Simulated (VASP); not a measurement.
# SnO2 (Pbcn) in VASP: a series of runs

Runs on SnO2. Level: PBE. Tasks: single point.

Everything below comes from runs of VASP 6.6.1. Logs are shortened: lines on timing, memory, paths and dates and some standing lists are left out, and cuts for length are marked.

### 1 The cell of the first run

The structure is orthorhombic, space group Pbcn (No. 60). The conventional cell has a = 4.853 Å, b = 5.900 Å, c = 5.375 Å, α = 90.00°, β = 90.00°, γ = 90.00°. Within 2.8 Å of Sn (site symmetry 2) lie 6 O at 2.09 to 2.16 Å. Within 3.5 Å of O (site symmetry 1) lie 4 Sn at 2.09 to 3.41 Å and 12 O at 2.70 to 3.21 Å.

### 2 Single point, PBE (12.83 Å³/atom)

File INCAR:

```
SYSTEM = SnO2
PREC     = Accurate       ! precision mode
ENCUT    = 520            ! plane-wave cutoff, eV
EDIFF    = 1E-6           ! SCF threshold, eV
ISMEAR   = 0              ! smearing method
SIGMA    = 0.05           ! smearing width, eV
LREAL    = .FALSE.        ! projectors in reciprocal space
LASPH    = .TRUE.         ! aspherical terms in the spheres
NELM     = 80             ! most SCF steps
ALGO     = Normal         ! electronic algorithm
ISIF     = 2              ! what is computed and relaxed
LWAVE    = .FALSE.        ! write WAVECAR
LCHARG   = .FALSE.        ! write CHGCAR
GGA      = PE             ! functional
NBANDS   = 64             ! bands
```

File KPOINTS:

```
regular mesh
0
G
  6 6 6
  0 0 0
```

File POSCAR:

```
SnO2
1.0
    4.8534593008      0.0000000000      0.0000000000
    0.0000000000      5.9003642623      0.0000000000
    0.0000000000      0.0000000000      5.3753900275
Sn O
4 8
Direct
    0.5000000000      0.6651654903      0.7500000000
    0.0000000000      0.8348345097      0.2500000000
    0.5000000000      0.3348345097      0.2500000000
    0.0000000000      0.1651654903      0.7500000000
    0.7301204269      0.6070551965      0.0781681516
    0.2301204269      0.8929448035      0.9218318484
    0.7698795731      0.8929448035      0.5781681516
    0.2698795731      0.6070551965      0.4218318484
    0.7301204269      0.3929448035      0.5781681516
    0.2301204269      0.1070551965      0.4218318484
    0.7698795731      0.1070551965      0.0781681516
    0.2698795731      0.3929448035      0.9218318484
```

Potentials or basis: VASP PAW PBE potentials, release 64 (Sn_d, O).

Command:

```bash
cat potpaw_PBE.64/Sn_d/POTCAR potpaw_PBE.64/O/POTCAR > POTCAR
mpirun -np 1 vasp_std > vasp.out
```

OUTCAR:

```text
SYSTEM = SnO2
   PREC = Accurate
   ENCUT = 520
   EDIFF = 1E-6
   ISMEAR = 0
   LREAL = .FALSE.
   LASPH = .TRUE.
   NELM = 80
   ISIF = 2
   GGA = PE

 ion  position               nearest neighbor table
   1  0.500  0.665  0.750-   6 2.09   7 2.09   5 2.12   8 2.12   9 2.16  12 2.16   3 3.32   3 3.32
                             2 3.76   2 3.76   2 3.76   2 3.76
   2  0.000  0.835  0.250-   5 2.09   8 2.09   7 2.12   6 2.12  10 2.16  11 2.16   4 3.32   4 3.32
                             1 3.76   1 3.76   1 3.76   1 3.76
   3  0.500  0.335  0.250-  10 2.09  11 2.09   9 2.12  12 2.12   5 2.16   8 2.16   1 3.32   1 3.32
                             4 3.76   4 3.76   4 3.76   4 3.76
   4  0.000  0.165  0.750-   9 2.09  12 2.09  11 2.12  10 2.12   6 2.16   7 2.16   2 3.32   2 3.32
                             3 3.76   3 3.76   3 3.76   3 3.76
   5  0.730  0.607  0.078-   2 2.09   1 2.12   3 2.16
   6  0.230  0.893  0.922-   1 2.09   2 2.12   4 2.16
   7  0.770  0.893  0.578-   1 2.09   2 2.12   4 2.16
   8  0.270  0.607  0.422-   2 2.09   1 2.12   3 2.16
   9  0.730  0.393  0.578-   4 2.09   3 2.12   1 2.16
  10  0.230  0.107  0.422-   3 2.09   4 2.12   2 2.16
  11  0.770  0.107  0.078-   3 2.09   4 2.12   2 2.16
  12  0.270  0.393  0.922-   4 2.09   3 2.12   1 2.16

  LATTYP: Found a simple orthorhombic cell.
 ALAT       =     4.8534593008
 B/A-ratio  =     1.1075378806
 C/A-ratio  =     1.2157028413

  Lattice vectors:

 A1 = (  -4.8534593008,   0.0000000000,   0.0000000000)
 A2 = (   0.0000000000,   0.0000000000,   5.3753900275)
 A3 = (   0.0000000000,   5.9003642623,   0.0000000000)

Analysis of symmetry for initial positions (statically):
=====================================================================
 Subroutine PRICEL returns:
 Original cell was already a primitive cell.

 Routine SETGRP: Setting up the symmetry group for a
 simple orthorhombic supercell.

 Subroutine GETGRP returns: Found  8 space group operations
 (whereof  2 operations were pure point group operations)
 out of a pool of  8 trial point group operations.

The static configuration has the point symmetry S_2 .
 The point group associated with its full space group is D_2h.

Analysis of symmetry for dynamics (positions and initial velocities):
=====================================================================
 Subroutine PRICEL returns:
 Original cell was already a primitive cell.

 Routine SETGRP: Setting up the symmetry group for a
 simple orthorhombic supercell.

 Subroutine GETGRP returns: Found  8 space group operations
 (whereof  2 operations were pure point group operations)
 out of a pool of  8 trial point group operations.

The dynamic configuration has the point symmetry S_2 .
[... 136 lines left out ...]
   EFERMI_NEDOS =   21; number of points for ismear=-14 and -15
   IALGO  =     38    algorithm
   IMIX   =      4    mixing-type and parameters
     AMIX     =   0.40;   BMIX     =  1.00
     AMIX_MAG =   1.60;   BMIX_MAG =  1.00
  volume/ion in A,a.u.               =      12.83        86.57
  Fermi-wavevector in a.u.,A,eV,Ry     =   1.436501  2.714593 28.076093  2.063535
  Thomas-Fermi vector in A             =   2.555682
   LORBIT       =      0    0 simple, 1 ext, 2 COOP (PROOUT), +10 PAW based schemes
   GGA     = PE    functional components
   LHFCALC =     F    Hartree Fock is set to
   AEXX    =    0.0000 exact exchange contribution
   IVDW    =     0    specifies the selected vdW correction
   LEPSILON=     F    determine dielectric tensor
   LRPA    =     F    only Hartree local field effects (RPA)
 non-spin polarized calculation
 Gauss-broadening in eV      SIGMA  =   0.05
  energy-cutoff  :      520.00
  volume of cell :      153.94
 maximum number of plane-waves:      4180
   NGX = 19   NGY = 21   NGZ = 19

 number of electron     104.0000060 magnetization

 Free energy of the ion-electron system (eV)
  ---------------------------------------------------
  ext. energy  EPLUGINS =         0.00000000
  ---------------------------------------------------
  free energy    TOTEN  =       -74.30902721 eV

  energy without entropy =      -74.30902721  energy(sigma->0) =      -74.30902721

 E-fermi :   5.2452     XC(G=0): -10.9110

 val. band max:        5.0205322858   @ k =   0.3333   0.0000   0.0000
 cond. band min:       5.6114123778   @ k =   0.0000   0.0000   0.0000
 fundamental gap:      0.5908800919
 Fermi energy:         5.2452073379

 k-point     1 :       0.0000    0.0000    0.0000
  band No.  band energies     occupation
      1     -15.5902      2.00000
      2     -15.4779      2.00000
      3     -15.4163      2.00000
      4     -15.1893      2.00000
      5     -15.1082      2.00000
      6     -14.9931      2.00000
[... 1597 lines left out ...]
     63      15.1704      0.00000
     64      15.1708      0.00000

 [... further k-points ...]

------------------------ aborting loop because EDIFF is reached ----------------------------------------

  FORCE on cell =-STRESS in cart. coord.  units (eV):
  Direction    XX          YY          ZZ          XY          YZ          ZX
  --------------------------------------------------------------------------------------
  -------------------------------------------------------------------------------------
  Total       -5.5755827     -5.5475689     -6.1700124      0.0000000      0.0000000      0.0000000
  in kB      -58.0310789    -57.7395093    -64.2179473      0.0000000      0.0000000      0.0000000
  external PRESSURE =     -59.9961785 kB  Pullay stress =       0.0000000 kB

 VOLUME and BASIS-vectors are now :
 -----------------------------------------------------------------------------
  energy-cutoff  :      520.00
  volume of cell :      153.94
      direct lattice vectors                 reciprocal lattice vectors
     4.853459301  0.000000000  0.000000000     0.206038608  0.000000000  0.000000000
     0.000000000  5.900364262  0.000000000     0.000000000  0.169481062  0.000000000
     0.000000000  0.000000000  5.375390027     0.000000000  0.000000000  0.186033012

 POSITION                                       TOTAL-FORCE (eV/Angst)
 -----------------------------------------------------------------------------------
      2.42673      3.92472      4.03154         0.000000     -0.080713      0.000000
      0.00000      4.92583      1.34385        -0.000000      0.080713      0.000000
      2.42673      1.97565      1.34385        -0.000000      0.080713      0.000000
      0.00000      0.97454      4.03154         0.000000     -0.080713      0.000000
      3.54361      3.58185      0.42018        -0.087463      0.033246     -0.012515
      1.11688      5.26870      4.95521        -0.087463     -0.033246      0.012515
      3.73658      5.26870      3.10788         0.087463     -0.033246     -0.012515
      1.30985      3.58185      2.26751         0.087463      0.033246      0.012515
      3.54361      2.31852      3.10788        -0.087463     -0.033246     -0.012515
      1.11688      0.63166      2.26751        -0.087463      0.033246      0.012515
      3.73658      0.63166      0.42018         0.087463      0.033246     -0.012515
      1.30985      2.31852      4.95521         0.087463     -0.033246      0.012515
 -----------------------------------------------------------------------------------
    total drift:                                0.000000      0.000000     -0.000000

  FREE ENERGIE OF THE ION-ELECTRON SYSTEM (eV)
  ---------------------------------------------------
  free  energy   TOTEN  =       -74.3090272082 eV

  energy  without entropy=      -74.3090272082  energy(sigma->0) =      -74.30902721
```

Wall time 8.2 min (1 thread of Intel Xeon Platinum 8259CL at 2.50GHz (Skylake/Cascade Lake), shared host); peak memory 0.54 GiB.

What came out:

* Free energy: -74.3090 eV
* Pressure: -6.0 GPa
* Largest force: 0.094 eV/Å
* Band gap on the k mesh: 0.59 eV (least direct gap 0.61 eV)

Forces on the atoms (eV/Å):
```
Sn   0.000 -0.081  0.000
Sn   0.000  0.081  0.000
Sn   0.000  0.081  0.000
Sn   0.000 -0.081  0.000
O   -0.087  0.033 -0.013
O   -0.087 -0.033  0.013
O    0.087 -0.033 -0.013
O    0.087  0.033  0.013
O   -0.087 -0.033 -0.013
O   -0.087  0.033  0.013
O    0.087  0.033 -0.013
O    0.087 -0.033  0.013
```

Caveat: the cell stands under tension; semilocal functionals underestimate gaps, and a narrow one can read as zero; spin-orbit coupling is left out, which moves the levels of the heavy elements. A k mesh can miss the band edges.

### 3 Single point, PBE (14.31 Å³/atom)

This run uses another cell than the first one, of 14.31 Å³/atom.

File INCAR:

```
  PREC = Accurate
  ENCUT = 520
  EDIFF = 1E-6
  ISMEAR = 0
  SIGMA = 0.05
  LREAL = False
  LASPH = True
  NELM = 60
  ALGO = Normal
  ISIF = 2
  LWAVE = False
  LCHARG = True
  GGA = PE
  LELF = True
  LVHAR = True
  NBANDS = 64
```

File KPOINTS:

```
Automatic mesh
0
Gamma
  6 6 6
```

Edit POSCAR of step 2 so:

```diff
@@ -2,5 +2,5 @@
 1.0
-    4.8534593008      0.0000000000      0.0000000000
-    0.0000000000      5.9003642623      0.0000000000
-    0.0000000000      0.0000000000      5.3753900275
+    4.9665527144      0.0000000000      0.0000000000
+    0.0000000000      6.2848004034      0.0000000000
+    0.0000000000      0.0000000000      5.5006452671
 Sn O
```

Potentials or basis: VASP PAW PBE potentials, release 64 (Sn_d, O).

Command:

```bash
cat potpaw_PBE.64/Sn_d/POTCAR potpaw_PBE.64/O/POTCAR > POTCAR
mpirun -np 1 vasp_std > vasp.out
```

Wall time 7.7 min (1 thread of Intel Xeon Platinum 8488C (Sapphire Rapids), shared host); peak memory 0.6 GiB.

It converged, with:

```yaml
Free_energy: -72.8648 eV
Pressure: -18.1 GPa
Largest_force: 0.301 eV/Å
Band_gap_on_the_k_mesh: zero (filled and empty bands touch)
```

Forces in eV/Å, atoms in the order of the input:
```
Sn   0.000 -0.272  0.000
Sn   0.000  0.272  0.000
Sn   0.000  0.272  0.000
Sn   0.000 -0.272  0.000
O   -0.222  0.186 -0.081
O   -0.222 -0.186  0.081
O    0.222 -0.186 -0.081
O    0.222  0.186  0.081
O   -0.222 -0.186 -0.081
O   -0.222  0.186  0.081
O    0.222  0.186 -0.081
O    0.222 -0.186  0.081
```

Stress tensor (GPa, compression positive):
```
-15.96   0.00   0.00
  0.00 -20.27   0.00
  0.00   0.00 -18.04
```

Levels at points of the mesh, in eV from the Fermi level:
| k point | band 49 | band 50 | band 51 | band 52 | band 53 | band 54 | band 55 | band 56 |
| --- | --- | --- | --- | --- | --- | --- | --- | --- |
| (0.00, 0.00, 0.00) | -0.65 | -0.28 | -0.24 | -0.08 | -0.07 | 4.20 | 4.23 | 5.05 |
| (0.50, 0.00, 0.00) | -0.27 | -0.27 | -0.10 | -0.10 | 2.74 | 2.74 | 3.54 | 3.54 |
| (0.00, 0.50, 0.00) | -0.76 | -0.76 | -0.09 | -0.09 | 2.27 | 2.27 | 4.79 | 4.79 |
| (0.50, 0.50, 0.00) | -0.55 | -0.55 | -0.15 | -0.15 | 3.08 | 3.08 | 4.17 | 4.17 |
| (0.00, 0.00, 0.50) | -0.29 | -0.29 | -0.18 | -0.18 | 2.65 | 2.65 | 4.36 | 4.36 |
| (0.50, 0.00, 0.50) | -0.25 | -0.25 | -0.25 | -0.25 | 3.19 | 3.19 | 3.19 | 3.19 |
| (0.00, 0.50, 0.50) | -0.27 | -0.27 | -0.27 | -0.27 | 3.60 | 3.60 | 3.60 | 3.60 |
| (0.50, 0.50, 0.50) | -0.28 | -0.28 | -0.28 | -0.28 | 3.51 | 3.51 | 3.51 | 3.51 |

Caveat: the cell stands under tension; semilocal functionals underestimate gaps, and a narrow one can read as zero; spin-orbit coupling is left out, which moves the levels of the heavy elements.

### 4 Single point, PBE (12.83 Å³/atom)

File INCAR:

```
PREC     = Accurate       # precision mode
ENCUT    = 520            # plane-wave cutoff, eV
EDIFF    = 1E-6           # SCF threshold, eV
ISMEAR   = 0              # smearing method
SIGMA    = 0.05           # smearing width, eV
LREAL    = F              # projectors in reciprocal space
LASPH    = T              # aspherical terms in the spheres
NELM     = 100            # most SCF steps
ALGO     = Normal         # electronic algorithm
ISIF     = 2              # what is computed and relaxed
LWAVE    = F              # write WAVECAR
LCHARG   = T              # write CHGCAR
GGA      = PE             # functional
LELF     = T              # ELF
LVHAR    = T            
NBANDS   = 64             # bands
```

File KPOINTS:

```
regular mesh
0
Gamma
  6 6 6
```

Edit POSCAR of step 3 so:

```diff
@@ -2,5 +2,5 @@
 1.0
-    4.9665527144      0.0000000000      0.0000000000
-    0.0000000000      6.2848004034      0.0000000000
-    0.0000000000      0.0000000000      5.5006452671
+    4.9187580665      0.0000000000      0.0000000000
+    0.0000000000      5.7447440546      0.0000000000
+    0.0000000000      0.0000000000      5.4477108840
 Sn O
```

Command:

```bash
cat potpaw_PBE.64/Sn_d/POTCAR potpaw_PBE.64/O/POTCAR > POTCAR
mpirun -np 1 vasp_std > vasp.out
```

Run time: 11 min. Hardware: 1 thread of Intel Xeon Platinum 8259CL at 2.50GHz (Skylake/Cascade Lake), shared host; peak memory 0.56 GiB.

Results (log left out):

| Quantity | Value |
| --- | --- |
| Free energy | -74.2244 eV |
| Pressure | -6.1 GPa |
| Largest force | 0.194 eV/Å |
| Band gap on the k mesh | 0.50 eV (least direct gap 0.54 eV) |

Forces on the atoms (eV/Å):
```
Sn   0.000 -0.052  0.000
Sn   0.000  0.052  0.000
Sn   0.000  0.052  0.000
Sn   0.000 -0.052  0.000
O   -0.181 -0.011 -0.067
O   -0.181  0.011  0.067
O    0.181  0.011 -0.067
O    0.181 -0.011  0.067
O   -0.181  0.011 -0.067
O   -0.181 -0.011  0.067
O    0.181 -0.011 -0.067
O    0.181  0.011  0.067
```

Stress tensor (GPa, compression positive):
```
-7.52  0.00  0.00
 0.00 -1.93  0.00
 0.00  0.00 -8.93
```

Levels at points of the mesh, in eV from the valence-band top:
```csv
k point,band 48,band 49,band 50,band 51,band 52,band 53,band 54,band 55,band 56,band 57
"(0.00, 0.00, 0.00)",-0.67,-0.46,-0.24,-0.08,-0.04,0.50,5.18,5.38,6.12,6.30
"(0.50, 0.00, 0.00)",-0.85,-0.24,-0.24,-0.06,-0.06,3.69,3.69,4.37,4.37,7.70
"(0.00, 0.50, 0.00)",-1.05,-0.90,-0.90,-0.19,-0.19,3.23,3.23,5.98,5.98,8.06
"(0.50, 0.50, 0.00)",-0.67,-0.64,-0.64,-0.27,-0.27,4.08,4.08,5.14,5.14,7.89
"(0.00, 0.00, 0.50)",-0.59,-0.36,-0.36,-0.12,-0.12,3.55,3.55,5.30,5.30,7.04
"(0.50, 0.00, 0.50)",-0.87,-0.20,-0.20,-0.20,-0.20,4.13,4.13,4.13,4.13,7.71
"(0.00, 0.50, 0.50)",-1.14,-0.37,-0.37,-0.37,-0.37,4.62,4.62,4.62,4.62,8.02
"(0.50, 0.50, 0.50)",-1.12,-0.42,-0.42,-0.42,-0.42,4.56,4.56,4.56,4.56,8.00
```

Caveat: the stress differs along the axes, from -9 to -2 GPa; semilocal functionals underestimate gaps, and a narrow one can read as zero; spin-orbit coupling is left out, which moves the levels of the heavy elements. A k mesh can miss the band edges.

### 5 Single point, PBE (14.31 Å³/atom)

This run uses another cell than the first one, of 14.31 Å³/atom.

File INCAR:

```
SYSTEM = SnO2
  PREC = Accurate
  ENCUT = 520
  EDIFF = 1E-7
  ISMEAR = 0
  SIGMA = 0.05
  LREAL = .False.
  LASPH = .True.
  NELM = 100
  ALGO = Normal
  ISIF = 2
  LWAVE = .False.
  LCHARG = .False.
  GGA = PE
  NBANDS = 64
```

File KPOINTS:

```
Automatic mesh
0
Gamma
  6 6 6
  0 0 0
```

Edit POSCAR of step 4 so:

```diff
@@ -2,5 +2,5 @@
 1.0
-    4.9187580665      0.0000000000      0.0000000000
-    0.0000000000      5.7447440546      0.0000000000
-    0.0000000000      0.0000000000      5.4477108840
+    5.1010798519      0.0000000000      0.0000000000
+    0.0000000000      5.9576823571      0.0000000000
+    0.0000000000      0.0000000000      5.6496391678
 Sn O
```

Command:

```bash
cat potpaw_PBE.64/Sn_d/POTCAR potpaw_PBE.64/O/POTCAR > POTCAR
mpirun -np 1 vasp_std > vasp.out
```

Run time: 5 min. Hardware: 1 thread of Intel Xeon 6975P-C (Granite Rapids), shared host; peak memory 0.58 GiB.

Results (log left out):

| Quantity | Value |
| --- | --- |
| Free energy | -72.8029 eV |
| Pressure | -18.4 GPa |
| Largest force | 0.350 eV/Å |
| Band gap on the k mesh | zero (bands 52 and 53 overlap by 0.03 eV) |

Forces on the atoms (eV/Å):
```
Sn   0.000 -0.285  0.000
Sn   0.000  0.285  0.000
Sn   0.000  0.285  0.000
Sn   0.000 -0.285  0.000
O   -0.348  0.029 -0.025
O   -0.348 -0.029  0.025
O    0.348 -0.029 -0.025
O    0.348  0.029  0.025
O   -0.348 -0.029 -0.025
O   -0.348  0.029  0.025
O    0.348  0.029 -0.025
O    0.348 -0.029  0.025
```

Stress tensor (GPa, compression positive):
```
-19.20   0.00   0.00
  0.00 -14.64   0.00
  0.00   0.00 -21.33
```

Levels at points of the mesh, in eV from the Fermi level:
| k point | band 50 | band 51 | band 52 | band 53 | band 54 | band 55 |
| --- | --- | --- | --- | --- | --- | --- |
| (0.00, 0.00, 0.00) | -0.23 | -0.20 | -0.11 | -0.07 | 4.07 | 4.24 |
| (0.50, 0.00, 0.00) | -0.23 | -0.08 | -0.08 | 2.68 | 2.68 | 3.36 |
| (0.00, 0.50, 0.00) | -0.82 | -0.19 | -0.19 | 2.25 | 2.25 | 4.80 |
| (0.50, 0.50, 0.00) | -0.61 | -0.26 | -0.26 | 3.03 | 3.03 | 4.06 |
| (0.00, 0.00, 0.50) | -0.34 | -0.16 | -0.16 | 2.53 | 2.53 | 4.25 |
| (0.50, 0.00, 0.50) | -0.20 | -0.20 | -0.20 | 3.13 | 3.13 | 3.13 |
| (0.00, 0.50, 0.50) | -0.35 | -0.35 | -0.35 | 3.55 | 3.55 | 3.55 |
| (0.50, 0.50, 0.50) | -0.38 | -0.38 | -0.38 | 3.51 | 3.51 | 3.51 |

Caveat: the stress differs along the axes, from -21 to -15 GPa; semilocal functionals underestimate gaps, and a narrow one can read as zero; spin-orbit coupling is left out, which moves the levels of the heavy elements.

### 6 Summary

| cell | gap on the mesh (eV) | pressure (GPa) | largest force (eV/Å) |
| --- | --- | --- | --- |
| a = 4.853, b = 5.900, c = 5.375 Å, 12 atoms | 0.59 | -6.0 | 0.09 |
| a = 4.967, b = 6.285, c = 5.501 Å, 12 atoms | none | -18.1 | 0.30 |
| a = 4.919, b = 5.745, c = 5.448 Å, 12 atoms | 0.50 | -6.1 | 0.19 |
| a = 5.101, b = 5.958, c = 5.650 Å, 12 atoms | none | -18.4 | 0.35 |

Alike in all rows: task single point; level PBE; potentials or basis VASP PAW PBE potentials, release 64 (Sn_d, O); no spin polarisation; k mesh 6 × 6 × 6; cutoff (eV) 520; smearing gaussian 0.05 eV.

Caveats: semilocal functionals underestimate gaps, and a narrow one can read as zero; spin-orbit coupling is left out, which moves the levels of the heavy elements; the cell stands under tension (at least some runs); the stress differs along the axes, from -9 to -2 GPa (at least some runs); the stress differs along the axes, from -21 to -15 GPa (at least some runs).

Absolute energies hang on the potentials; compare differences alone.

The gap in the log of VASP goes by the Fermi energy; the results here count the filled bands.